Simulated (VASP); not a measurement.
Input of a VASP 6.6.1 run:

POSCAR

```
Mo
1.0
   -1.5593234181      1.5593234181      1.5593234181
    1.5593234181     -1.5593234181      1.5593234181
    1.5593234181      1.5593234181     -1.5593234181
Mo
1
Direct
    0.0000000000      0.0000000000      0.0000000000
```

Contents of INCAR.step1:

```
PREC = Accurate
ENCUT = 550
ISMEAR = 0
SIGMA = 0.1
LREAL = F
LASPH = T
NELM = 120
NBANDS = 13
GGA = PE
ALGO = Normal
EDIFF = 1E-5
LWAVE = T
LCHARG = F
GGA_COMPAT = F
```

The input INCAR.step2:

```
PREC = Accurate
ENCUT = 550
EDIFF = 1E-6
ISMEAR = 0
SIGMA = 0.1
LREAL = F
LASPH = T
NELM = 120
ALGO = Normal
ISIF = 2
LWAVE = F
LCHARG = T
METAGGA = R2SCAN
LMIXTAU = T
LELF = T
LVHAR = T
NBANDS = 13
ISTART = 1
GGA_COMPAT = F
```

File KPOINTS:

```
Automatic mesh
0
Gamma
  18 18 18
```

Potentials or basis: VASP PAW PBE potentials, release 64 (Mo_sv).

Launch:

```sh
$ cat potpaw_PBE.64/Mo_sv/POTCAR > POTCAR
$ cp INCAR.step1 INCAR
$ mpirun -np 1 vasp_std > vasp.out
$ cp INCAR.step2 INCAR
$ mpirun -np 1 vasp_std > vasp.out
```

Task: Predict the band gap on the k mesh.

Result: Zero (bands 7 and 8 overlap by 5.80 eV).

Task: Predict the pressure.

Result: 10.0 GPa.

Caveat: the cell stands under pressure; the PAW data sets were made with another functional, which shifts forces and pressure a little.

Time and hardware: the r2SCAN single point behind this needed 1.8 min (wall time) on one MPI rank of Intel Xeon (Emerald Rapids). The host was shared with other jobs, which can slow a run.
